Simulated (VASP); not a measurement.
A run of VASP 6.6.1 is set up as follows.

The input INCAR:

```
SYSTEM = Ag
PREC     = Accurate       ! precision mode
ENCUT    = 520            ! plane-wave cutoff, eV
EDIFF    = 1E-7           ! SCF threshold, eV
ISMEAR   = 0              ! smearing method
SIGMA    = 0.15           ! smearing width, eV
LREAL    = .False.        ! projectors in reciprocal space
LASPH    = .True.         ! aspherical terms in the spheres
NELM     = 80             ! most SCF steps
ALGO     = Normal         ! electronic algorithm
ISIF     = 2              ! what is computed and relaxed
LWAVE    = .False.        ! write WAVECAR
LCHARG   = .False.        ! write CHGCAR
GGA      = PE             ! functional
NBANDS   = 12             ! bands
```

KPOINTS

```
regular mesh
0
Gamma
  20 20 20
  0 0 0
```

POSCAR

```
Ag
1.0
    0.0000000000      1.9409450000      1.9409450000
    1.9409450000      0.0000000000      1.9409450000
    1.9409450000      1.9409450000      0.0000000000
Ag
1
Direct
    0.0000000000      0.0000000000      0.0000000000
```

Potentials or basis: VASP PAW PBE potentials, release 64 (Ag).

Command:

```sh
$ cat potpaw_PBE.64/Ag/POTCAR > POTCAR
$ mpirun -np 1 vasp_std > vasp.out
```

Q: What does it give for the pressure?

A: 31.7 GPa.

Q: Estimate the band gap on the k mesh.

A: Zero (an odd number of electrons rules out a gap without spin polarisation).

Caveat: the cell differs from its parent crystal (strain -0.050 along x and y, -0.050 along z); the cell stands under pressure.

The PBE single point behind this needed 31 s (wall time) on one MPI rank of Intel Xeon Platinum 8375C (Ice Lake). The host was shared with other jobs, which can slow a run.
